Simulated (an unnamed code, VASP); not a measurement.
Two plane-wave programs on KI

File POSCAR:

```
KI
1.0
    4.2910851989      0.0000000000      0.0000000000
    0.0000000000      4.2910851989      0.0000000000
    0.0000000000      0.0000000000      4.2910851989
K I
1 1
Direct
    0.0000000000      0.0000000000      0.0000000000
    0.5000000000      0.5000000000      0.5000000000
```

INCAR.step1

```
PREC = Accurate
ENCUT = 520
EDIFF = 1E-5
ISMEAR = 0
SIGMA = 0.01
LREAL = F
LASPH = T
NELM = 80
ALGO = Normal
ISIF = 2
LWAVE = T
LCHARG = F
NBANDS = 15
GGA = PE
```

INCAR.step2

```
PREC = Accurate
ENCUT = 520
EDIFF = 1E-6
ISMEAR = 0
SIGMA = 0.01
LREAL = F
LASPH = T
NELM = 80
ALGO = Normal
ISIF = 2
LWAVE = F
LCHARG = F
METAGGA = R2SCAN
LHFCALC = T
AEXX = 0.1
LMIXTAU = T
PRECFOCK = Normal
NBANDS = 15
ISTART = 1
```

The input KPOINTS:

```
regular mesh
0
Gamma
  4 4 4
```

Input for the unnamed code:

```yaml
crystal:
  lattice:
    - [4.2910851989, 0.0, 0.0]
    - [0.0, 4.2910851989, 0.0]
    - [0.0, 0.0, 4.2910851989]
  atoms:
    - { symbol: K, position: [0.0, 0.0, 0.0] }
    - { symbol: I, position: [0.5, 0.5, 0.5] }
kpoints:
  mp_grid: { grid: [4, 4, 4] }
  band_path:
    path:
      - [0.0, 0.0, 0.0]
      - [0.0, 0.5, 0.0]
      - [0.5, 0.5, 0.0]
      - [0.5, 0.5, 0.5]
      - [0.0, 0.5, 0.5]
    npoints: 1
hamiltonian:
  xc: r2scanh
scf:
  occupations: { method: fixed }
  n_extra_bands: 4
output:
  forces: true
  stress: true
  eigenvalues: true
  write_density: true
  write_potential: true
  elf: true
  volumetric_format: npy
```

Alike in both runs: task single point; functional r2SCANh; k mesh 4 × 4 × 4; no spin polarisation.

|  | VASP | unnamed code |
| --- | --- | --- |
| version | VASP 6.6.1 | unnamed code |
| potentials or method | VASP PAW PBE potentials, release 64 (K_sv, I) | plane waves, PAW |
| plane-wave cutoff (eV) | 520 | 500 |
| occupations | gaussian, width 0.01 eV | fixed |
| valence electrons in the cell | 16 | 26 |

The unnamed code gave:

* gap on the k mesh at the Fermi level (eV): 4.57
* pressure (GPa): 0.0

Task: What did VASP give for the same quantities?

Result: gap on the k mesh at the Fermi level (eV): 4.58; pressure (GPa): 0.0.

VASP's potentials were made for PBE, not for r2SCANh. VASP's potentials hold 16 valence electrons a cell and the unnamed code's 26, so a difference there can come from the potentials and not from the codes. The unnamed code's warnings: stress exchange threshold loose, stress scf threshold loose.

Spin-orbit coupling is off throughout.

Time and hardware:

- unnamed code: 22 s of wall time on 2 threads of an AMD EPYC 9R45 (Zen 5), started by `dft run input.yaml --threads 2 --pin off --max-ram 2211MiB --backend cpu --events-out ev --progress --plain --runs-dir out`.

Each run was timed once on a host shared with other jobs, which can slow it. A run may also have computed things that aren't shown. The unnamed code was a development build. These times show the scale of the cost.
